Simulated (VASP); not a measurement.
Here is a VASP 6.6.1 calculation.

Contents of INCAR:

```
SYSTEM = BAs
PREC     = Accurate       ! precision mode
ENCUT    = 520            ! plane-wave cutoff, eV
EDIFF    = 1E-6           ! SCF threshold, eV
ISMEAR   = -1             ! smearing method
SIGMA    = 0.086          ! smearing width, eV
LREAL    = Auto         
LASPH    = .True.         ! aspherical terms in the spheres
NELM     = 80             ! most SCF steps
ALGO     = Normal         ! electronic algorithm
ISIF     = 2              ! what is computed and relaxed
LWAVE    = .False.        ! write WAVECAR
LCHARG   = .True.         ! write CHGCAR
GGA      = PE             ! functional
LELF     = .True.         ! ELF
LVHAR    = .True.       
NBANDS   = 66             ! bands
```

File KPOINTS:

```
regular mesh
0
Gamma
  2 2 2
  0 0 0
```

The input POSCAR:

```
BAs
1.0
    5.8495690000      0.0000000000      0.0000000000
    0.0000000000      5.8495690000      0.0000000000
    0.0000000000      0.0000000000      8.7743540000
B As
12 12
Direct
   -0.0014185661     -0.0010968329      0.0005834048
    0.0423287596     -0.0077781799      0.3293983808
   -0.0311400720      0.0132367017      0.6800197485
    0.0226864578      0.5049136099     -0.0288219509
    0.0007415931      0.5267141904      0.3346943832
   -0.0009604126      0.5087260275      0.6541465047
    0.4989234250     -0.0085002844      0.0174522250
    0.4958199484     -0.0049755803      0.3271789581
    0.5119746429      0.0008684401      0.6625109951
    0.5145799631      0.5120009696     -0.0140052476
    0.5060789949      0.5279021412      0.3213302085
    0.4836067409      0.4845021915      0.6726880406
    0.2467494614      0.2499194385      0.1632835876
    0.2486085727      0.2513533903      0.5020518889
    0.2483023963      0.2602131884      0.8348751372
    0.2515316940      0.7423254602      0.1656362394
    0.2476096957      0.7457952885      0.4996177496
    0.2503015179      0.7402259893      0.8333225443
    0.7414930912      0.2487398644      0.1662333204
    0.7635454851      0.2536691165      0.4948752922
    0.7518820617      0.2561874217      0.8393210486
    0.7513086862      0.7545403772      0.1650663969
    0.7518167578      0.7489859509      0.5034017319
    0.7448063268      0.7462508776      0.8344167559
```

Potentials or basis: VASP PAW PBE potentials, release 64 (B, As).

Run with:

```bash
$ cat potpaw_PBE.64/B/POTCAR potpaw_PBE.64/As/POTCAR > POTCAR
$ mpirun -np 1 vasp_std > vasp.out
```

(1) Predict the pressure.

(2) Estimate the band gap on the k mesh.

(3) Estimate the largest force.

Answers

(1) 1.3 GPa.

(2) zero (band 48 reaches 8.08 eV, above the bottom of band 49 at 6.30 eV).

(3) 0.558 eV/Å.

Caveat: the k points lie up to 0.54 Å⁻¹ apart.

Cost: the PBE single point behind this (24 atoms in its input) took 4.4 min (wall time) on one MPI rank of Intel Xeon Platinum 8375C (Ice Lake). The host was shared with other jobs.
